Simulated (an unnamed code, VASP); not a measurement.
Two plane-wave programs on Cu

```
Cu
1.0
     3.03959    0.00000    0.00000
     0.00000    3.03959    0.00000
     0.00000    0.00000    2.84188
Cu
2
Cartesian
  0.0000 0.0000 0.0000
  1.5198 1.5198 1.4209
```

Change from the starting cell: equal strain along all axes, cell held, atoms relaxed: +3.0 %.

Alike in both runs: task single point; functional PBE; k mesh 14 × 14 × 16; occupations gaussian, width 0.1 eV; no spin polarisation.

|  | VASP | unnamed code |
| --- | --- | --- |
| version | VASP 6.6.1 | unnamed code |
| potentials or method | VASP PAW PBE potentials, release 64 (Cu_sv_GW) | scalar-relativistic, plane waves, PAW |
| plane-wave cutoff (eV) | 820 | 420 |
| valence electrons in the cell | 38 | 38 |

```csv
,VASP,unnamed code,unnamed code less VASP
gap on the k mesh at the Fermi level (eV),none,none,-
pressure (GPa),-11.3,-9.8,+1.48
```

A gap of «none» marks a metal or a gap that the smearing closes.
